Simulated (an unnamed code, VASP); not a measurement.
**Si5C in VASP and in the unnamed code**

File INCAR:

```
PREC = Accurate ; ENCUT = 600
EDIFF = 1E-7 ; ISMEAR = 0
SIGMA = 0.1 ; LREAL = F
LASPH = T ; NELM = 80
ALGO = Normal ; ISIF = 3
LWAVE = F ; LCHARG = F
GGA = PE ; IBRION = 2
NSW = 90 ; EDIFFG = -0.04
```

File KPOINTS:

```
Automatic mesh
0
Gamma
  6 6 4
```

The input POSCAR:

```
Si5C
1.0
    4.5735619000      0.0000000000      0.0000000000
   -2.2867809500      3.9608207900      0.0000000000
    0.0000000000      0.0000000000      4.9016828800
Si C
5 1
Direct
    0.6666666700      0.0000000000      0.0000000000
    0.3333333300      0.3333333300      0.0000000000
    0.0000000000      0.6666666700      0.0000000000
    0.6666666700      0.3333333300      0.5000000000
    0.3333333300      0.6666666700      0.5000000000
    0.0000000000      0.0000000000      0.5000000000
```

Input for the unnamed code:

```yaml
crystal:
  lattice:
    - [4.5735619, 0.0, 0.0]
    - [-2.28678095, 3.96082079, 0.0]
    - [0.0, 0.0, 4.90168288]
  atoms:
    - { symbol: Si, position: [0.66666667, 0.0, 0.0] }
    - { symbol: Si, position: [0.33333333, 0.33333333, 0.0] }
    - { symbol: Si, position: [0.0, 0.66666667, 0.0] }
    - { symbol: Si, position: [0.66666667, 0.33333333, 0.5] }
    - { symbol: Si, position: [0.33333333, 0.66666667, 0.5] }
    - { symbol: C, position: [0.0, 0.0, 0.5] }
basis:
  ecutwfc: 420
kpoints:
  mp_grid: { grid: [6, 6, 4] }
hamiltonian:
  xc: pbe
scf:
  occupations: { method: gaussian, width: 0.1 }
  lower_state_search: "off"
output:
  forces: true
  stress: true
  eigenvalues: true
relax:
  adjacent_minimum: "off"
  f_tol: 0.04
  max_steps: 70
  cell: { stress_tol: 0.4 }
```

Alike in both runs: task relaxation of cell and atoms; functional PBE; k mesh 6 × 6 × 4; occupations gaussian, width 0.1 eV; no spin polarisation.

|  | VASP | unnamed code |
| --- | --- | --- |
| version | VASP 6.6.1 | unnamed code |
| potentials or method | VASP PAW PBE potentials, release 64 (Si, C) | scalar-relativistic, plane waves, PAW |
| plane-wave cutoff (eV) | 600 | 420 |
| valence electrons in the cell | 24 | 24 |

```csv
,VASP,unnamed code,unnamed code less VASP
"gap on the k mesh at the Fermi level, each at its own relaxed structure (eV)",none,none,-
relaxed volume (Å³/atom),12.83,12.83,-0.008
relaxed length of the cell vector where the two differ most in proportion (Å),4.339,4.334,-0.0047
```

A gap of «none» marks a metal or a gap that the smearing closes.

Run times:

|  | VASP | unnamed code |
| --- | --- | --- |
| wall time | not given | 50 s |
| run on | 1 core | 1 thread |
| processor | Intel Xeon 6975P-C (Granite Rapids) | Intel Xeon at 2.5 GHz (Skylake/Cascade Lake) |
| launch command | `mpirun -np 1 vasp_std > vasp.out` | `dft run input.yaml --threads 1 --pin off --max-ram 2560MiB --backend cpu --events-out ev --progress --plain --runs-dir out` |

Each run was timed once on a shared host, so it is rough. The unnamed code's time covers its whole relaxation, of 8 steps. The unnamed code was a development build.
